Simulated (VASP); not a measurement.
Write the native input for VASP 6.6.1 that does the following.

```
Task                   : single point
Functional             : r2SCAN
Potentials or basis    : VASP PAW PBE potentials, release 64 (Si, O)
Cutoff                 : 580 eV
k mesh                 : 9 × 9 × 1
Occupations            : gaussian, width 0.01 eV
Spin                   : no spin polarisation
Dipole correction      : yes
Further INCAR settings : ALGO = Normal; EDIFF = 1e-06; NBANDS = 15
```

The system is SiO2, a slab with vacuum.

```xyz
3
Lattice="2.6721 0.0000 0.0000 -1.3360 2.3141 0.0000 0.0000 0.0000 27.8288" Properties=species:S:1:pos:R:3 pbc="T T T"
Si    0.0000    0.0000    9.0000
O     0.0000    1.5427    9.9026
O     1.3360    0.7714    8.0974
```

These files were run (other wordings do the same):

POSCAR

```
SiO2
1.0
    2.6720959543      0.0000000000      0.0000000000
   -1.3360479772      2.3141029778      0.0000000000
    0.0000000000      0.0000000000     27.8288401864
Si O
1 2
Direct
    0.0000000000      0.0000000000      0.3234055009
    0.3333333333      0.6666666667      0.3558377648
    0.6666666667      0.3333333333      0.2909732370
```

INCAR.step1

```
SYSTEM = SiO2
ALGO     = Normal         ! electronic algorithm
DIPOL    = 0.5 0.5 0.323
EDIFF    = 1E-5           ! SCF threshold, eV
ENCUT    = 580            ! plane-wave cutoff, eV
GGA      = PE             ! functional
GGA_COMPAT= .FALSE.      
IDIPOL   = 3            
ISMEAR   = 0              ! smearing method
LASPH    = .TRUE.         ! aspherical terms in the spheres
LCHARG   = .FALSE.        ! write CHGCAR
LDIPOL   = .TRUE.       
LREAL    = .FALSE.        ! projectors in reciprocal space
LWAVE    = .TRUE.         ! write WAVECAR
NBANDS   = 15             ! bands
NELM     = 120            ! most SCF steps
NELMDL   = -8           
PREC     = Accurate       ! precision mode
SIGMA    = 0.01           ! smearing width, eV
```

INCAR.step2

```
SYSTEM = SiO2
ALGO     = Normal         ! electronic algorithm
DIPOL    = 0.5 0.5 0.323
EDIFF    = 1E-6           ! SCF threshold, eV
ENCUT    = 580            ! plane-wave cutoff, eV
GGA_COMPAT= .FALSE.      
IDIPOL   = 3            
ISIF     = 2              ! what is computed and relaxed
ISMEAR   = 0              ! smearing method
ISTART   = 1            
LASPH    = .TRUE.         ! aspherical terms in the spheres
LCHARG   = .FALSE.        ! write CHGCAR
LDIPOL   = .TRUE.       
LMIXTAU  = .TRUE.       
LREAL    = .FALSE.        ! projectors in reciprocal space
LWAVE    = .FALSE.        ! write WAVECAR
METAGGA  = R2SCAN         ! meta-GGA
NBANDS   = 15             ! bands
NELM     = 120            ! most SCF steps
PREC     = Accurate       ! precision mode
SIGMA    = 0.01           ! smearing width, eV
```

KPOINTS

```
k-points
0
G
  9 9 1
  0 0 0
```

Potentials or basis: VASP PAW PBE potentials, release 64 (Si, O).

Command:

```console
$ cat potpaw_PBE.64/Si/POTCAR potpaw_PBE.64/O/POTCAR > POTCAR
$ cp INCAR.step1 INCAR
$ mpirun -np 1 vasp_std > vasp.out
$ cp INCAR.step2 INCAR
$ mpirun -np 1 vasp_std > vasp.out
```

Results of the run:

```
Largest force          : 0.016 eV/Å
Band gap on the k mesh : 7.94 eV (least direct gap 8.53 eV)
```

Caveat: the PAW data sets were made with another functional, which shifts forces and pressure a little.

Run time: 4.7 min on 1 thread of Intel Xeon 8481C (shared host), peak memory 0.4 GiB.
